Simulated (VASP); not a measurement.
Fe: single point with r2SCAN

The system is Fe.

```
Fe
1.0
     0.00000    1.77196    1.77196
     1.77196    0.00000    1.77196
     1.77196    1.77196    0.00000
Fe
1
Direct
  0.00000 0.00000 0.00000
```

This cell differs from its parent crystal: volume scaled by 1.12.

```json
{"Program": "VASP 6.6.1", "Task": "single point", "Functional": "r2SCAN", "Potentials or basis": "VASP PAW PBE potentials, release 64 (Fe)", "Cutoff": "520 eV", "k mesh": "18 × 18 × 18", "Occupations": "fermi-dirac, width 0.1 eV", "Spin": "no spin polarisation"}
```

- Pressure: -26.8 GPa
- Band gap on the k mesh: zero (band 4 reaches 6.91 eV, above the bottom of band 5 at 5.10 eV)

Levels at points of the mesh, in eV from the Fermi level:
```tsv
k point	band 1	band 2	band 3	band 4	band 5	band 6	band 7	band 8
(0.00, 0.00, 0.00)	-8.82	-1.46	-1.46	-1.46	-0.08	-0.08	23.64	28.99
(0.50, 0.00, 0.00)	-4.57	-1.56	-1.56	0.09	0.91	0.91	7.86	22.22
(0.50, 0.50, 0.00)	-4.59	-3.86	0.86	1.17	1.17	3.09	11.21	16.15
```

Run time: 52 s on 1 thread of Intel(R) Xeon(R) Platinum 8488C (Sapphire Rapids) (shared host), peak memory 0.14 GiB.

Caveat: the PAW data sets were made with another functional, which shifts forces and pressure a little; the run has no spin polarisation. Spin polarisation is off, so any magnetic state and its effect on volume and gap are missing.
